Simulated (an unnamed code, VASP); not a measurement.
## One calculation of BN, two programs

```
CELL_PARAMETERS angstrom
0.00000 3.29884 2.05997
1.33092 0.00000 2.05997
1.33092 3.29884 0.00000
ATOMIC_POSITIONS crystal
B 0.00439 0.00439 0.99561
N 0.66231 0.66231 0.33769
```

Change from the starting cell: strain +e along x and -e along y +0.0367, strain +e along z and -e/2 along x and y -0.0500.

Alike in both runs: functional PBE; dispersion D3(BJ); k mesh 12 × 12 × 12; occupations gaussian, width 0.05 eV; no spin polarisation.

The unnamed code relaxed the structure, and its values are those at the end. VASP's run is a single point on that final structure, the one shown.

```csv
,VASP,unnamed code
version,VASP 6.6.1,unnamed code
potentials or method,"VASP PAW PBE potentials, release 64 (B, N)","scalar-relativistic, plane waves, PAW"
plane-wave cutoff (eV),600,520
valence electrons in the cell,8,8
```

The unnamed code gave:

- gap on the k mesh at the Fermi level (eV): 3.87
- least direct gap on the mesh (eV): 4.49
- pressure (GPa): -2.4
- rms of the force components (eV/Å): 0.001

Question: What did VASP give for the same quantities?

Answer: gap on the k mesh at the Fermi level (eV): 3.86; least direct gap on the mesh (eV): 4.49; pressure (GPa): -2.4; rms of the force components (eV/Å): 0.005.

The unnamed code's warnings: stress scf threshold loose.

Time and hardware:

|  | unnamed code | VASP |
| --- | --- | --- |
| wall time | 13 s | not given |
| run on | 1 thread | 1 core |
| processor | AMD EPYC 9R45 (Zen 5) | Intel Xeon 8259CL |
| launch command | `dft run input.yaml --threads 1 --pin off --max-ram 2048MiB --backend cpu --events-out ev --progress --plain --runs-dir out` | `mpirun -np 1 vasp_std > vasp.out` |

Each run was timed once on a shared host, so it is rough. The unnamed code's time covers its whole relaxation, of 5 steps. The unnamed code was a development build.
